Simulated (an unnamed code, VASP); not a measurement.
**Zr2Cl: VASP beside the unnamed code**

```
CELL_PARAMETERS angstrom
4.01889 0.00000 0.00000
0.00000 4.01889 0.00000
0.00000 0.00000 7.35343
ATOMIC_POSITIONS crystal
Zr 0.50000 0.50000 0.00000
Zr 0.00000 0.00000 0.00000
Zr 0.50000 0.00000 0.36930
Zr 0.00000 0.50000 0.63070
Cl 0.50000 0.00000 0.73816
Cl 0.00000 0.50000 0.26184
```

Change from the starting cell: species swapped into the Cu2As type (P4/nmm, No. 129).

Alike in both runs: functional PBE; k mesh 10 × 10 × 6; occupations gaussian, width 0.1 eV; no spin polarisation.

The unnamed code relaxed the structure, and its values are those at the end. VASP's run is a single point on that final structure, the one shown.

```csv
,VASP,unnamed code
version,VASP 6.6.1,unnamed code
potentials or method,"VASP PAW PBE potentials, release 64 (Zr_sv, Cl)","scalar-relativistic, plane waves, PAW"
plane-wave cutoff (eV),520,420
valence electrons in the cell,62,62
```

```tsv
	VASP	unnamed code	unnamed code less VASP
gap on the k mesh at the Fermi level (eV)	none	none	-
pressure (GPa)	0.2	0.0	-0.22
rms of the force components (eV/Å)	0.004	0.002	-0.0013
```

A gap of «none» marks a metal or a gap that the smearing closes.

How long it took:

|  | VASP | unnamed code |
| --- | --- | --- |
| wall time | not given | 225 s |
| run on | 1 core | 1 thread |
| processor | Intel Xeon Platinum 8259CL (Skylake/Cascade Lake) | Intel Xeon at 2.5 GHz (Skylake/Cascade Lake) |
| launch command | `mpirun -np 1 vasp_std > vasp.out` | `dft run input.yaml --threads 1 --pin off --max-ram 2560MiB --backend cpu --events-out ev --progress --plain --runs-dir out` |

Each time is that of a single run on a host shared with other jobs, which can slow it. The unnamed code's time covers its whole relaxation, of 5 steps. The unnamed code was a development build.
